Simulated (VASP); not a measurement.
# InP in VASP: further runs

InP is run at these levels: PBEsol; tasks: relaxation of the atoms, single point.

Everything below comes from runs of VASP 6.6.1. Logs are shortened: lines on timing, memory, paths and dates and some standing lists are left out, and cuts for length are marked.

### Step 1. The cell of the first run

The cell holds a slab with vacuum, 8 atoms: a = 4.157 Å, b = 5.878 Å, c = 23.235 Å, α = 90.00°, β = 90.00°, γ = 90.00°.

### Step 2. Relaxation of the atoms, PBEsol

The input, INCAR:

```
PREC = Accurate ; ENCUT = 520
EDIFF = 1E-7 ; ISMEAR = 0
SIGMA = 0.05 ; LREAL = False
LASPH = True ; NELM = 60
ALGO = Normal ; ISIF = 2
LWAVE = False ; LCHARG = False
LDIPOL = True ; IDIPOL = 3
DIPOL = 0.5 0.5 0.500 ; GGA = PS
IBRION = 2 ; NSW = 90
EDIFFG = -0.03 ; KPAR = 4
```

The input, KPOINTS:

```
Automatic mesh
0
Gamma
  7 5 1
```

The input, POSCAR:

```
InP
1.0
    4.1565024027      0.0000000000      0.0000000000
    0.0000000000      5.8781820700      0.0000000000
    0.0000000000      0.0000000000     23.2347536041
In P
4 4
Selective dynamics
Direct
    0.5000000000      0.5000000000      0.3658312950  F F F
    0.0000000000      0.0000000000      0.4552770983  F F F
    0.5000000000      0.5000000000      0.5447229017  T T T
    0.0000000000      0.0000000000      0.6341687050  T T T
    0.0000000000      0.2500000000      0.3658312950  F F F
    0.5000000000      0.7500000000      0.4552770983  F F F
    0.0000000000      0.2500000000      0.5447229017  T T T
    0.5000000000      0.7500000000      0.6341687050  T T T
```

Potentials or basis: VASP PAW PBE potentials, release 64 (In_d, P).

Started as:

```
cat potpaw_PBE.64/In_d/POTCAR potpaw_PBE.64/P/POTCAR > POTCAR
mpirun -np 4 vasp_std > vasp.out
```

OUTCAR:

```text
PREC = Accurate
   ENCUT = 520
   EDIFF = 1E-7
   ISMEAR = 0
   LREAL = False
   LASPH = True
   NELM = 60
   ISIF = 2
   GGA = PS
   IBRION = 2
   NSW = 90
   EDIFFG = -0.03

 ion  position               nearest neighbor table
   1  0.500  0.500  0.366-   6 2.55   5 2.55   5 2.55
   2  0.000  0.000  0.455-   5 2.55   6 2.55   6 2.55   7 2.55
   3  0.500  0.500  0.545-   8 2.55   7 2.55   7 2.55   6 2.55
   4  0.000  0.000  0.634-   7 2.55   8 2.55   8 2.55
   5  0.000  0.250  0.366-   2 2.55   1 2.55   1 2.55
   6  0.500  0.750  0.455-   1 2.55   2 2.55   2 2.55   3 2.55
   7  0.000  0.250  0.545-   4 2.55   3 2.55   3 2.55   2 2.55
   8  0.500  0.750  0.634-   3 2.55   4 2.55   4 2.55

  LATTYP: Found a simple orthorhombic cell.
 ALAT       =     4.1565024027
 B/A-ratio  =     1.4142135624
 C/A-ratio  =     5.5899771859

  Lattice vectors:

 A1 = (   4.1565024027,   0.0000000000,   0.0000000000)
 A2 = (   0.0000000000,   5.8781820700,   0.0000000000)
 A3 = (   0.0000000000,   0.0000000000,  23.2347536041)

Analysis of symmetry for initial positions (statically):
=====================================================================
 Subroutine PRICEL returns:
 Original cell was already a primitive cell.

 Routine SETGRP: Setting up the symmetry group for a
 simple orthorhombic supercell.

 Subroutine GETGRP returns: Found  4 space group operations
 (whereof  2 operations were pure point group operations)
 out of a pool of  8 trial point group operations.

The static configuration has the point symmetry C_1h.
 The point group associated with its full space group is C_2v.

Analysis of symmetry for dynamics (positions and initial velocities):
=====================================================================
 Subroutine PRICEL returns:
 Original cell was already a primitive cell.

 Routine SETGRP: Setting up the symmetry group for a
 simple orthorhombic supercell.

 Subroutine GETGRP returns: Found  4 space group operations
 (whereof  2 operations were pure point group operations)
 out of a pool of  8 trial point group operations.

The dynamic configuration has the point symmetry C_1h.
 The point group associated with its full space group is C_2v.

Analysis of constrained symmetry for selective dynamics:
=====================================================================
[... 153 lines left out ...]
 Free energy of the ion-electron system (eV)
  ---------------------------------------------------
  ext. energy  EPLUGINS =         0.00000000
  ---------------------------------------------------
  free energy    TOTEN  =       -33.40437834 eV

  energy without entropy =      -33.40437834  energy(sigma->0) =      -33.40437834

------------------------ aborting loop because EDIFF is reached ----------------------------------------

 vacuum level on the upper side and lower side of the slab       (xc-potential included)        -0.101        -0.101

  FORCE on cell =-STRESS in cart. coord.  units (eV):
  Direction    XX          YY          ZZ          XY          YZ          ZX
  --------------------------------------------------------------------------------------
  -------------------------------------------------------------------------------------
  Total       -2.2809561     -2.4630419      0.1961231      0.0000000     -0.0000071      0.0000000
  in kB       -6.4375168     -6.9514154      0.5535161      0.0000000     -0.0000199      0.0000000
  external PRESSURE =      -4.2784720 kB  Pullay stress =       0.0000000 kB
[... 23 lines left out ...]
  FREE ENERGIE OF THE ION-ELECTRON SYSTEM (eV)
  ---------------------------------------------------
  free  energy   TOTEN  =       -33.4043783422 eV

  energy  without entropy=      -33.4043783422  energy(sigma->0) =      -33.40437834

 dipolmoment           0.000000      0.000000     -0.000544 electrons x Angstroem

--------------------------------------- Ionic step        2  -------------------------------------------

 number of electron      71.9999996 magnetization

------------------------ aborting loop because EDIFF is reached ----------------------------------------
[... 73 lines left out ...]
  FREE ENERGIE OF THE ION-ELECTRON SYSTEM (eV)
  ---------------------------------------------------
  free  energy   TOTEN  =       -33.7361246320 eV

  energy  without entropy=      -33.7361246320  energy(sigma->0) =      -33.73612463

[... ionic steps 4 to 17 ...]

--------------------------------------- Ionic step       18  -------------------------------------------

 number of electron      72.0000004 magnetization

------------------------ aborting loop because EDIFF is reached ----------------------------------------
[... 79 lines left out ...]
--------------------------------------- Ionic step       20  -------------------------------------------

 number of electron      72.0000002 magnetization

 dipolmoment           0.000000      0.000000      0.034885 electrons x Angstroem

 Free energy of the ion-electron system (eV)
  ---------------------------------------------------
  ext. energy  EPLUGINS =         0.00000000
  ---------------------------------------------------
  free energy    TOTEN  =       -33.92973575 eV

  energy without entropy =      -33.92973575  energy(sigma->0) =      -33.92973575

 E-fermi :  -1.2122     XC(G=0):  -3.9590

 val. band max:       -1.4366145424   @ k =   0.0000   0.0000   0.0000
 cond. band min:      -0.6876940456   @ k =   0.0000   0.0000   0.0000
 fundamental gap:      0.7489204969
 Fermi energy:        -1.2121841720

 k-point     1 :       0.0000    0.0000    0.0000
  band No.  band energies     occupation
      1     -15.7686      2.00000
      2     -15.7285      2.00000
      3     -15.6865      2.00000
      4     -15.6500      2.00000
      5     -15.6194      2.00000
      6     -15.6145      2.00000
[... 541 lines left out ...]
     42       2.7577      0.00000
     43       2.9348      0.00000

------------------------ aborting loop because EDIFF is reached ----------------------------------------

 vacuum level on the upper side and lower side of the slab       (xc-potential included)         0.115        -0.136

  FORCE on cell =-STRESS in cart. coord.  units (eV):
  Direction    XX          YY          ZZ          XY          YZ          ZX
  --------------------------------------------------------------------------------------
  -------------------------------------------------------------------------------------
  Total       -1.7815881     -1.5219039      0.0186865      0.0000000      1.3969815      0.0000000
  in kB       -5.0281561     -4.2952523      0.0527387      0.0000000      3.9426850      0.0000000
  external PRESSURE =      -3.0902232 kB  Pullay stress =       0.0000000 kB
[... 23 lines left out ...]
  FREE ENERGIE OF THE ION-ELECTRON SYSTEM (eV)
  ---------------------------------------------------
  free  energy   TOTEN  =       -33.9297357459 eV

  energy  without entropy=      -33.9297357459  energy(sigma->0) =      -33.92973575

 reached required accuracy - stopping structural energy minimisation

 vacuum level on the upper side and lower side of the slab         3.662         3.406
```

OSZICAR:

```text
N       E                     dE             d eps       ncg     rms          rms(c)
DAV:   1     0.609227134768E+03    0.60923E+03   -0.29950E+04  1080   0.143E+03
DAV:   2     0.319918248200E+02   -0.57724E+03   -0.56995E+03  1180   0.356E+02
[... 292 lines left out ...]
       N       E                     dE             d eps       ncg     rms          rms(c)
DAV:   1    -0.339295335608E+02    0.18665E-04   -0.81698E-02  1073   0.110E+00    0.702E-02
DAV:   2    -0.339297354967E+02   -0.20194E-03   -0.21195E-03  1504   0.289E-01    0.208E-02
DAV:   3    -0.339297362813E+02   -0.78455E-06   -0.49043E-05  1507   0.632E-02    0.210E-02
DAV:   4    -0.339297358853E+02    0.39595E-06   -0.39746E-06  1453   0.175E-02    0.149E-02
DAV:   5    -0.339297357061E+02    0.17925E-06   -0.15847E-06  1183   0.886E-03    0.385E-03
DAV:   6    -0.339297357459E+02   -0.39764E-07   -0.55619E-07  1056   0.515E-03
  20 F= -.33929736E+02 E0= -.33929736E+02  d E =-.183564E-03
```

Run time: 38 min. Hardware: 4 MPI ranks of Intel Xeon Platinum 8175M at 2.50GHz (Skylake/Cascade Lake), shared host; peak memory 0.81 GiB.

Results:

```yaml
Free_energy: -33.9297 eV
Energy_gained_by_relaxing: 65.7 meV/atom
Ionic_steps: 20
Band_gap_on_the_k_mesh: 0.75 eV
```

Step by step:
```tsv
step	energy change (eV)	largest force on free atoms (eV/Å)	pressure (GPa)
1	0.0000	1.4230	-0.43
2	-0.1483	1.1445	-0.39
3	-0.3317	0.8796	-0.30
4	-0.4402	0.5288	-0.37
5	-0.4951	0.4525	-0.44
6	-0.5081	0.2183	-0.46
7	-0.5090	0.2058	-0.45
8	-0.5141	0.1090	-0.46
9	-0.5149	0.1284	-0.46
10	-0.5171	0.0867	-0.43
11	-0.5178	0.1102	-0.41
12	-0.5197	0.0867	-0.39
13	-0.5219	0.1267	-0.32
14	-0.5234	0.0891	-0.32
15	-0.5241	0.0594	-0.30
16	-0.5241	0.0739	-0.30
17	-0.5248	0.0549	-0.30
18	-0.5252	0.0320	-0.30
19	-0.5252	0.0365	-0.30
20	-0.5254	0.0238	-0.31
```

Final structure:
```
CELL_PARAMETERS angstrom
4.15650 0.00000 0.00000
0.00000 5.87818 0.00000
0.00000 0.00000 23.23475
ATOMIC_POSITIONS crystal
In 0.50000 0.50000 0.36583
In 0.00000 0.00000 0.45528
In 0.50000 0.50454 0.54862
In 0.00000 0.93858 0.61549
P 0.00000 0.25000 0.36583
P 0.50000 0.75000 0.45528
P 0.00000 0.25803 0.54465
P 0.50000 0.72688 0.64301
```

Levels at points of the mesh, in eV from the valence-band top:
| k point | band 33 | band 34 | band 35 | band 36 | band 37 | band 38 | band 39 | band 40 |
| --- | --- | --- | --- | --- | --- | --- | --- | --- |
| (0.00, 0.00, 0.00) | -0.79 | -0.38 | -0.18 | 0.00 | 0.75 | 1.89 | 1.98 | 2.71 |

Caveat: semilocal functionals underestimate gaps, and a narrow one can read as zero; the PAW data sets were made with another functional, which shifts forces and pressure a little; spin-orbit coupling is left out, which moves the levels of the heavy elements.

### Step 3. Single point, PBEsol

The input, INCAR:

```
SYSTEM = InP
PREC = Accurate
ENCUT = 520
EDIFF = 1E-7
ISMEAR = 0
SIGMA = 0.05
LREAL = .False.
LASPH = .True.
NELM = 60
ALGO = Normal
ISIF = 2
LWAVE = .False.
LCHARG = .False.
LDIPOL = .True.
IDIPOL = 3
DIPOL = 0.5 0.5 0.500
GGA = PS
NBANDS = 66
```

The input, KPOINTS:

```
regular mesh
0
Gamma
  8 6 1
  0 0 0
```

The input, POSCAR:

```
InP
1.0
    4.1565024009      0.0000000000      0.0000000000
    0.0000000000      5.8781820674      0.0000000000
    0.0000000000      0.0000000000     25.3912560023
In P
6 6
Direct
    0.5000000000      0.4458922685      0.3135587306
    0.0000000000      0.0179396824      0.3729532365
    0.5000000000      0.5160455052      0.4613666815
    0.0000000000      0.0160475950      0.5386322615
    0.5000000000      0.5179499925      0.6270457065
    0.0000000000     -0.0540996081      0.6864422643
    0.0000000000      0.2376474231      0.2860024182
    0.5000000000      0.7682350795      0.3787224601
    0.0000000000      0.2642221596      0.4569850625
    0.5000000000      0.7642247628      0.5430148298
    0.0000000000      0.2682411271      0.6212783739
    0.5000000000      0.7376540125      0.7139979746
```

Potentials or basis: VASP PAW PBE potentials, release 64 (In_d, P).

Started as:

```
cat potpaw_PBE.64/In_d/POTCAR potpaw_PBE.64/P/POTCAR > POTCAR
mpirun -np 1 vasp_std > vasp.out
```

It took 40 min on 1 thread of Oxide Virtual Turin-like, shared host; peak memory 0.92 GiB.

The run converged. Its results:

- Free energy: -52.8626 eV
- Largest force: 0.009 eV/Å
- Band gap on the k mesh: 1.08 eV

Forces in eV/Å, atoms in the order of the input:
```
In   0.000 -0.007 -0.001
In   0.000  0.000 -0.007
In   0.000  0.004 -0.003
In   0.000  0.004  0.004
In   0.000  0.000  0.007
In   0.000 -0.008  0.001
P    0.000  0.008  0.003
P    0.000 -0.003 -0.001
P    0.000 -0.002  0.004
P    0.000 -0.002 -0.004
P    0.000 -0.003  0.001
P    0.000  0.008 -0.003
```

Levels at points of the mesh, in eV from the valence-band top:
| k point | band 50 | band 51 | band 52 | band 53 | band 54 | band 55 | band 56 | band 57 | band 58 | band 59 |
| --- | --- | --- | --- | --- | --- | --- | --- | --- | --- | --- |
| (0.00, 0.00, 0.00) | -0.58 | -0.34 | -0.30 | -0.18 | 0.00 | 1.08 | 1.74 | 1.79 | 2.11 | 2.51 |
| (0.50, 0.00, 0.00) | -1.75 | -1.47 | -1.47 | -0.85 | -0.85 | 1.20 | 1.20 | 2.24 | 2.24 | 2.64 |
| (0.00, 0.50, 0.00) | -1.10 | -0.86 | -0.86 | -0.68 | -0.68 | 1.54 | 1.54 | 2.05 | 2.05 | 2.48 |
| (0.50, 0.50, 0.00) | -1.63 | -1.09 | -1.09 | -0.74 | -0.74 | 1.53 | 1.53 | 2.75 | 2.75 | 3.12 |

Caveat: the PAW data sets were made with another functional, which shifts forces and pressure a little; spin-orbit coupling is left out, which moves the levels of the heavy elements.
